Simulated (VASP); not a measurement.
# Fe2O3 (R-3c) in VASP: single point with PBE

Aim: the single point of Fe2O3 with PBE.

Everything below comes from runs of VASP 6.6.1. Logs are shortened: lines on timing, memory, paths and dates and some standing lists are left out, and cuts for length are marked.

### 1 The cell of the first run

Symmetry: R-3c, No. 167, trigonal system. The conventional cell has a = 5.035 Å, b = 5.035 Å, c = 13.750 Å, α = 90.00°, β = 90.00°, γ = 120.00°. Fe (site symmetry 3) has 6 O at 1.94 to 2.11 Å within 2.6 Å. Within 2.9 Å of O (site symmetry 2) lie 4 Fe at 1.94 to 2.11 Å and 8 O at 2.67 to 2.88 Å.

### 2 Single point, PBE, collinear spin, antiferromagnetic start

Input file INCAR:

```
PREC = Accurate
ENCUT = 600
EDIFF = 1E-6
ISMEAR = 0
SIGMA = 0.01
LREAL = False
LASPH = True
NELM = 200
ALGO = Normal
ISIF = 2
LWAVE = False
LCHARG = False
ISPIN = 2
MAGMOM = 5 -5 -5 5 0 0 0 0 0 0
LORBIT = 11
LMAXMIX = 4
GGA = PE
NBANDS = 49
GGA_COMPAT = False
```

Input file KPOINTS:

```
Automatic mesh
0
Gamma
  3 3 3
```

Input file POSCAR:

```
Fe2O3
1.0
    2.5175000000      1.4534793027      4.5833333333
   -2.5175000000      1.4534793027      4.5833333333
    0.0000000000     -2.9069586054      4.5833333333
Fe O
4 6
Direct
    0.3553000000      0.3553000000      0.3553000000
    0.1447000000      0.1447000000      0.1447000000
    0.8553000000      0.8553000000      0.8553000000
    0.6447000000      0.6447000000      0.6447000000
    0.5560000000      0.9440000000      0.2500000000
    0.2500000000      0.5560000000      0.9440000000
    0.9440000000      0.2500000000      0.5560000000
    0.4440000000      0.0560000000      0.7500000000
    0.7500000000      0.4440000000      0.0560000000
    0.0560000000      0.7500000000      0.4440000000
```

Potentials or basis: VASP PAW PBE potentials, release 64 (Fe, O).

Command:

```
$ cat potpaw_PBE.64/Fe/POTCAR potpaw_PBE.64/O/POTCAR > POTCAR
$ mpirun -np 1 vasp_std > vasp.out
```

OUTCAR:

```text
PREC = Accurate
   ENCUT = 600
   EDIFF = 1E-6
   ISMEAR = 0
   LREAL = False
   LASPH = True
   NELM = 200
   ISIF = 2
   ISPIN = 2
   LORBIT = 11
   GGA = PE

 ion  position               nearest neighbor table
   1  0.355  0.355  0.355-  10 1.94   8 1.94   9 1.94   5 2.11   7 2.11   6 2.11   2 2.90   4 2.97
                             4 2.97   4 2.97
   2  0.145  0.145  0.145-   9 1.94   8 1.94  10 1.94   5 2.11   7 2.11   6 2.11   1 2.90   3 2.97
                             3 2.97   3 2.97
   3  0.855  0.855  0.855-   6 1.94   5 1.94   7 1.94   8 2.11   9 2.11  10 2.11   4 2.90   2 2.97
                             2 2.97   2 2.97
   4  0.645  0.645  0.645-   7 1.94   5 1.94   6 1.94   8 2.11   9 2.11  10 2.11   3 2.90   1 2.97
                             1 2.97   1 2.97
   5  0.556  0.944  0.250-   3 1.94   4 1.94   1 2.11   2 2.11
   6  0.250  0.556  0.944-   3 1.94   4 1.94   1 2.11   2 2.11
   7  0.944  0.250  0.556-   4 1.94   3 1.94   1 2.11   2 2.11
   8  0.444  0.056  0.750-   1 1.94   2 1.94   3 2.11   4 2.11
   9  0.750  0.444  0.056-   2 1.94   1 1.94   3 2.11   4 2.11
  10  0.056  0.750  0.444-   1 1.94   2 1.94   3 2.11   4 2.11

  LATTYP: Found a trigonal (rhomboedric) cell.
 ALAT       =     5.4274628306
 COS(alpha) =     0.5696961436

  Lattice vectors:

 A1 = (   2.5175000000,   1.4534793027,   4.5833333333)
 A2 = (  -2.5175000000,   1.4534793027,   4.5833333333)
 A3 = (   0.0000000000,  -2.9069586054,   4.5833333333)

Analysis of symmetry for initial positions (statically):
=====================================================================
 Subroutine PRICEL returns:
 Original cell was already a primitive cell.

 Routine SETGRP: Setting up the symmetry group for a
 trigonal (rhombohedral) supercell.

 Subroutine GETGRP returns: Found 12 space group operations
 (whereof  6 operations were pure point group operations)
 out of a pool of 12 trial point group operations.

The static configuration has the point symmetry S_6 .
 The point group associated with its full space group is D_3d.

Analysis of symmetry for dynamics (positions and initial velocities):
=====================================================================
 Subroutine PRICEL returns:
 Original cell was already a primitive cell.

 Routine SETGRP: Setting up the symmetry group for a
 trigonal (rhombohedral) supercell.

 Subroutine GETGRP returns: Found 12 space group operations
 (whereof  6 operations were pure point group operations)
 out of a pool of 12 trial point group operations.

The dynamic configuration has the point symmetry S_6 .
[... 163 lines left out ...]
 E-fermi :   4.0125     XC(G=0): -11.6277

 val. band max:        3.9105372374   @ k =  -0.3333   0.3333   0.3333
 cond. band min:       4.6464779229   @ k =  -0.3333   0.3333   0.0000
 fundamental gap:      0.7359406855
 Fermi energy:         4.0125300679

 spin component 1

 k-point     1 :       0.0000    0.0000    0.0000
  band No.  band energies     occupation
      1     -15.4465      1.00000
      2     -13.9241      1.00000
      3     -13.8357      1.00000
      4     -13.8357      1.00000
      5     -13.8153      1.00000
      6     -13.8153      1.00000
[... 283 lines left out ...]
     45      11.9181      0.00000
     46      12.5373      0.00000
 Fermi energy:         4.0125300679

 spin component 2

 k-point     1 :       0.0000    0.0000    0.0000
  band No.  band energies     occupation
      1     -15.4465      1.00000
      2     -13.9241      1.00000
      3     -13.8357      1.00000
      4     -13.8357      1.00000
      5     -13.8153      1.00000
      6     -13.8153      1.00000
[... 283 lines left out ...]
     45      11.9181      0.00000
     46      12.5373      0.00000
 [bands above 46 left out]

------------------------ aborting loop because EDIFF is reached ----------------------------------------

  FORCE on cell =-STRESS in cart. coord.  units (eV):
  Direction    XX          YY          ZZ          XY          YZ          ZX
  --------------------------------------------------------------------------------------
  -------------------------------------------------------------------------------------
  Total       -1.2330056     -1.2330056      0.5228220      0.0000000      0.0000000      0.0000000
  in kB      -19.6320033    -19.6320033      8.3244097      0.0000000      0.0000000      0.0000000
  external PRESSURE =     -10.3131990 kB  Pullay stress =       0.0000000 kB

 VOLUME and BASIS-vectors are now :
 -----------------------------------------------------------------------------
  energy-cutoff  :      600.00
  volume of cell :      100.63
      direct lattice vectors                 reciprocal lattice vectors
     2.517500000  1.453479303  4.583333333     0.198609732  0.114667382  0.072727273
    -2.517500000  1.453479303  4.583333333    -0.198609732  0.114667382  0.072727273
     0.000000000 -2.906958605  4.583333333     0.000000000 -0.229334764  0.072727273

 POSITION                                       TOTAL-FORCE (eV/Angst)
 -----------------------------------------------------------------------------------
      0.00000      0.00000      4.88537        -0.000000      0.000000      0.208557
      0.00000      0.00000      1.98962        -0.000000      0.000000     -0.208557
      0.00000      0.00000     11.76037        -0.000000      0.000000      0.208557
      0.00000      0.00000      8.86462        -0.000000      0.000000     -0.208557
     -0.97679      1.45348      8.02083         0.219121      0.000000     -0.000000
     -0.77035     -1.57266      8.02083        -0.109560      0.189764      0.000000
      1.74715      0.11919      8.02083        -0.109560     -0.189764      0.000000
      0.97679     -1.45348      5.72917        -0.219121      0.000000     -0.000000
      0.77035      1.57266      5.72917         0.109560     -0.189764      0.000000
     -1.74715     -0.11919      5.72917         0.109560      0.189764      0.000000
 -----------------------------------------------------------------------------------
    total drift:                               -0.000000     -0.000000      0.000000

  FREE ENERGIE OF THE ION-ELECTRON SYSTEM (eV)
  ---------------------------------------------------
  free  energy   TOTEN  =       -75.5247517760 eV

  energy  without entropy=      -75.5247517760  energy(sigma->0) =      -75.52475178

 total charge

# of ion       s       p       d       tot
------------------------------------------
    1        0.365   0.521   5.964   6.849
    2        0.365   0.521   5.964   6.849
    3        0.365   0.521   5.964   6.849
    4        0.365   0.521   5.964   6.849
    5        1.568   3.425   0.000   4.993
    6        1.568   3.425   0.000   4.993
    7        1.568   3.425   0.000   4.993
    8        1.568   3.425   0.000   4.993
    9        1.568   3.425   0.000   4.993
   10        1.568   3.425   0.000   4.993
--------------------------------------------------
tot         10.866  22.630  23.855  57.351

 magnetization (x)

# of ion       s       p       d       tot
------------------------------------------
    1        0.008   0.010   3.530   3.548
    2       -0.008  -0.010  -3.530  -3.548
    3       -0.008  -0.010  -3.530  -3.548
    4        0.008   0.010   3.530   3.548
    5        0.000   0.000   0.000   0.000
    6        0.000   0.000   0.000   0.000
    7        0.000   0.000   0.000   0.000
    8        0.000   0.000   0.000   0.000
    9        0.000   0.000   0.000   0.000
   10        0.000   0.000   0.000   0.000
--------------------------------------------------
tot          0.000   0.000   0.000   0.000
```

OSZICAR:

```text
N       E                     dE             d eps       ncg     rms          rms(c)
DAV:   1     0.868894335181E+03    0.86889E+03   -0.33229E+04  1176   0.180E+03
DAV:   2     0.658648145712E+02   -0.80303E+03   -0.73505E+03  1194   0.455E+02
DAV:   3    -0.890340509105E+02   -0.15490E+03   -0.14342E+03  1411   0.217E+02
DAV:   4    -0.992703140523E+02   -0.10236E+02   -0.10140E+02  1431   0.604E+01
DAV:   5    -0.996004434445E+02   -0.33013E+00   -0.32929E+00  1480   0.102E+01    0.457E+01
DAV:   6    -0.834496704022E+02    0.16151E+02   -0.12884E+02  1695   0.127E+02    0.594E+01
DAV:   7    -0.762859727904E+02    0.71637E+01   -0.75241E+01  1565   0.127E+02    0.266E+01
DAV:   8    -0.760688076510E+02    0.21717E+00   -0.11208E+01  1839   0.292E+01    0.160E+01
DAV:   9    -0.761188274538E+02   -0.50020E-01   -0.53629E+00  2054   0.467E+01    0.119E+01
DAV:  10    -0.756667829331E+02    0.45204E+00   -0.17169E+00  1777   0.213E+01    0.512E+00
DAV:  11    -0.755163540537E+02    0.15043E+00   -0.60873E-01  1920   0.110E+01    0.521E-01
DAV:  12    -0.755265474883E+02   -0.10193E-01   -0.11367E-01  1581   0.223E+00    0.428E-01
DAV:  13    -0.755253166517E+02    0.12308E-02   -0.27319E-03  1615   0.542E-01    0.268E-01
DAV:  14    -0.755247905893E+02    0.52606E-03   -0.48867E-03  1823   0.472E-01    0.970E-02
DAV:  15    -0.755247708830E+02    0.19706E-04   -0.18009E-04  1542   0.184E-01    0.494E-02
DAV:  16    -0.755247554364E+02    0.15447E-04   -0.55114E-05  1720   0.700E-02    0.285E-02
DAV:  17    -0.755247523599E+02    0.30765E-05   -0.26739E-05  1840   0.331E-02    0.113E-02
DAV:  18    -0.755247517760E+02    0.58385E-06   -0.13290E-06   796   0.173E-02
   1 F= -.75524752E+02 E0= -.75524752E+02  d E =-.832849E-48  mag=    -0.0000
```

stdout:

```text
POSCAR found type information on POSCAR FeO
 POSCAR found :  2 types and      10 ions
 scaLAPACK will be used
 LDA part: xc-table for (Slater+PW92), standard interpolation
 POSCAR, INCAR and KPOINTS ok, starting setup
 FFT: planning ... GRIDC
 FFT: planning ... GRID_SOFT
 FFT: planning ... GRID
 WAVECAR not read
 entering main loop
```

Wall time 4.3 min (1 thread of Intel Xeon (Emerald Rapids), shared host); peak memory 0.41 GiB.

What came out:

```yaml
Free_energy: -75.5248 eV
Pressure: -1.0 GPa
Largest_force: 0.219 eV/Å
Band_gap_on_the_k_mesh: 0.74 eV (least direct gap 0.75 eV)
Net_moment: 0.00 μB per cell
Site_moments: Fe +3.55, -3.55 (each value once); O +0.00 μB
Valence_electrons_inside_the_program's_atomic_spheres: Fe 6.85; O 4.99
```

Forces in eV/Å, atoms in the order of the input:
```
Fe   0.000  0.000  0.209
Fe   0.000  0.000 -0.209
Fe   0.000  0.000  0.209
Fe   0.000  0.000 -0.209
O    0.219  0.000  0.000
O   -0.110  0.190  0.000
O   -0.110 -0.190  0.000
O   -0.219  0.000  0.000
O    0.110 -0.190  0.000
O    0.110  0.190  0.000
```

Stress tensor (GPa, compression positive):
```
-1.96  0.00  0.00
 0.00 -1.96  0.00
 0.00  0.00  0.83
```

Levels at points of the mesh, in eV from the valence-band top:
Spin up:
```csv
k point,band 32,band 33,band 34,band 35,band 36,band 37
"(0.00, 0.00, 0.00)",-0.57,-0.26,-0.26,0.90,1.22,1.26
```
Spin down:
| k point | band 32 | band 33 | band 34 | band 35 | band 36 | band 37 |
| --- | --- | --- | --- | --- | --- | --- |
| (0.00, 0.00, 0.00) | -0.57 | -0.26 | -0.26 | 0.90 | 1.22 | 1.26 |

Caveat: the k points lie up to 0.50 Å⁻¹ apart. A k mesh can miss the band edges.
